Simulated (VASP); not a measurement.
B16WN18 (a cell with a defect): single point with PBE

The system is B16WN18 (a cell with a defect).

```xyz
35
Lattice="7.4650 0.0000 0.0000 -3.7325 6.4649 0.0000 0.0000 0.0000 6.4955" Properties=species:S:1:pos:R:3 pbc="T T T"
B     0.1402    1.6899    1.6931
B    -1.0906    3.8264    1.5436
B    -0.3177    2.6710    4.8978
B    -2.3300    5.9599    1.7190
B    -1.4589    4.8082    4.8151
B     2.6743    1.6927    1.6825
B     3.6744    0.3325    5.2589
B     1.4048    3.8288    1.5321
B     0.1624    5.9809    1.6744
B     1.0878    4.6220    4.7620
B     5.1376    1.6787    1.6552
B     6.0152    0.3832    4.9325
B     3.8922    3.8286    1.5433
B     4.7297    2.5756    4.9078
B     2.6451    5.9810    1.6091
B     3.5766    4.7800    4.5534
W     1.4279    1.1211    4.3297
N    -0.3017    1.2309    5.0248
N     1.4089    0.9703    2.0168
N    -1.5280    3.3836    4.9658
N     0.1533    3.1056    1.5153
N    -2.6511    5.5761    4.4874
N    -1.0906    5.2697    1.6264
N     2.5109    1.0447    5.7025
N     3.8935    0.9580    1.7555
N     0.9824    3.1825    4.5574
N     2.6428    3.1111    1.5226
N    -0.1361    5.3955    4.9546
N     1.3970    5.2681    1.5793
N     4.8202    1.1275    5.0504
N     6.3796    0.9584    1.6773
N     3.6476    3.3545    4.4640
N     5.1300    3.1112    1.5736
N     2.3119    5.4179    4.7495
N     3.8912    5.2740    1.5570
```

```
Program             : VASP 6.6.1
Task                : single point
Functional          : PBE
Potentials or basis : VASP PAW PBE potentials, release 64 (B, W_sv, N)
Cutoff              : 520 eV
k mesh              : 1 × 1 × 1
Occupations         : fermi-dirac, width 0.01 eV
Spin                : collinear spin
Fixed moment        : 1 μB
```

* Largest force: 0.968 eV/Å
* Net moment: 1.00 μB per cell
* Site moments: B +0.00, +0.02, -0.00, -0.01 (each value once); W +0.01; N +0.01, -0.00, +0.06, +0.00, +0.03, +0.04, +0.02, +0.52 (each value once) μB
* Valence electrons inside the program's atomic spheres: B 2.16, 2.18, 2.23, 2.14, 2.15, 2.24, 2.19, 2.08, 2.22, 2.17 (each value once); W 12.16; N 3.99, 3.96, 4.04, 4.05, 3.90, 3.84, 4.01, 3.82, 4.02 (each value once)

Forces in eV/Å, atoms in the order of the input:
```
B   -0.333  0.301 -0.103
B   -0.144  0.066 -0.057
B    0.140 -0.151  0.085
B   -0.027 -0.143 -0.021
B    0.287 -0.359 -0.074
B    0.069  0.243  0.033
B    0.478 -0.285 -0.166
B   -0.213  0.049 -0.033
B   -0.176  0.065  0.060
B    0.408 -0.255 -0.409
B   -0.108  0.220 -0.024
B    0.403 -0.530  0.110
B    0.065  0.041 -0.049
B    0.201 -0.392 -0.107
B   -0.083  0.117  0.065
B   -0.157 -0.423 -0.122
W   -0.219 -0.121 -0.001
N   -0.413  0.417 -0.325
N    0.183 -0.158  0.475
N   -0.146  0.556 -0.018
N    0.204 -0.192 -0.066
N    0.529  0.545 -0.367
N    0.095 -0.060  0.009
N    0.202 -0.227 -0.151
N   -0.090 -0.160  0.018
N   -0.518 -0.022 -0.115
N   -0.114 -0.314 -0.119
N   -0.368  0.322  0.576
N    0.119 -0.189  0.008
N   -0.545  0.595  0.534
N    0.159 -0.237  0.075
N    0.250  0.271  0.283
N    0.031 -0.148 -0.016
N   -0.154  0.524  0.064
N   -0.017  0.030 -0.052
```

Run time: 3 min on 1 thread of Intel(R) Xeon(R) 6975P-C (Granite Rapids) (shared host), peak memory 0.48 GiB.

Caveat: the k points lie up to 0.97 Å⁻¹ apart, too coarse for converged energies, forces and pressures; the cell carries a net charge on a neutralising background, which shifts energy and pressure; the total moment is fixed, so each spin has its own Fermi level and the state may be an excited one.
